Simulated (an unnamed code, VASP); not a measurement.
PbO in VASP and in the unnamed code

```
Pb O
1.0
     0.00000    2.79878    2.79878
     2.79878    0.00000    2.79878
     2.79878    2.79878    0.00000
Pb O
1 1
Direct
  0.00000 0.00000 0.00000
  0.25000 0.25000 0.25000
```

Alike in both runs: task single point; functional HSE06; k mesh 6 × 6 × 6; no spin polarisation.

|  | VASP | unnamed code |
| --- | --- | --- |
| version | VASP 6.6.1 | unnamed code |
| potentials or method | VASP PAW PBE potentials, release 64 (Pb_d, O) | plane waves, PAW |
| plane-wave cutoff (eV) | 520 | 420 |
| occupations | gaussian, width 0.01 eV | fixed |
| valence electrons in the cell | 20 | 20 |

|  | VASP | unnamed code | unnamed code less VASP |
| --- | --- | --- | --- |
| gap on the k mesh at the Fermi level (eV) | 1.09 | 1.09 | +0.005 |
| pressure (GPa) | 0.4 | 0.4 | -0.06 |

The unnamed code's warnings: stress exchange threshold loose, stress scf threshold loose.

Spin-orbit coupling is off throughout.

Time and hardware:

- unnamed code: 49 s of wall time on 2 threads of an Arm Neoverse V2, started by `dft run input.yaml --threads 2 --pin off --max-ram 2211MiB --backend cpu --events-out ev --progress --plain --runs-dir out`.

Each run was timed once on a host shared with other jobs, which can slow it. A run may also have computed things that aren't shown. The unnamed code was a development build. These times show the scale of the cost.
